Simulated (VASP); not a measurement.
Here is a VASP 6.6.1 calculation.

The input INCAR:

```
SYSTEM = CdTe
  PREC = Accurate
  ENCUT = 500
  EDIFF = 1E-8
  ISMEAR = 0
  SIGMA = 0.01
  LREAL = .False.
  LASPH = .True.
  NELM = 120
  ALGO = Normal
  ISIF = 2
  LWAVE = .False.
  LCHARG = .False.
  NBANDS = 16
  IBRION = 8
  NSW = 1
  LEPSILON = .True.
  GGA_COMPAT = .False.
```

Contents of KPOINTS:

```
Automatic mesh
0
Gamma
  8 8 8
  0 0 0
```

Contents of POSCAR:

```
CdTe
1.0
    0.0000000000      3.2045940873      3.2045940873
    3.2045940873      0.0000000000      3.2045940873
    3.2045940873      3.2045940873      0.0000000000
Cd Te
1 1
Direct
    0.0000000000      0.0000000000      0.0000000000
    0.7500000000      0.7500000000      0.7500000000
```

Potentials or basis: VASP PAW LDA potentials, release 64 (Cd, Te).

Run with:

```sh
$ cat potpaw_LDA.64/Cd/POTCAR potpaw_LDA.64/Te/POTCAR > POTCAR
$ mpirun -np 1 vasp_std > vasp.out
```

Task: Predict the electronic dielectric tensor (diagonal).

Result: 12.31.

Task: Predict the Born charges (mean of the diagonal).

Result: Cd +2.22; Te -2.22 e.

Task: What does it give for the highest phonon frequency at Γ, LO-TO splitting left out?

Result: 150 cm⁻¹.

Phonon frequencies in cm⁻¹ (negative: imaginary):
```
              q point        frequencies
(0.000, 0.000, 0.000)  0 0 0 150 150 150
```

The LDA phonon run behind this took 8 min of wall time on one MPI rank of Intel Xeon 8481C. The host was shared with other jobs, which can slow a run.
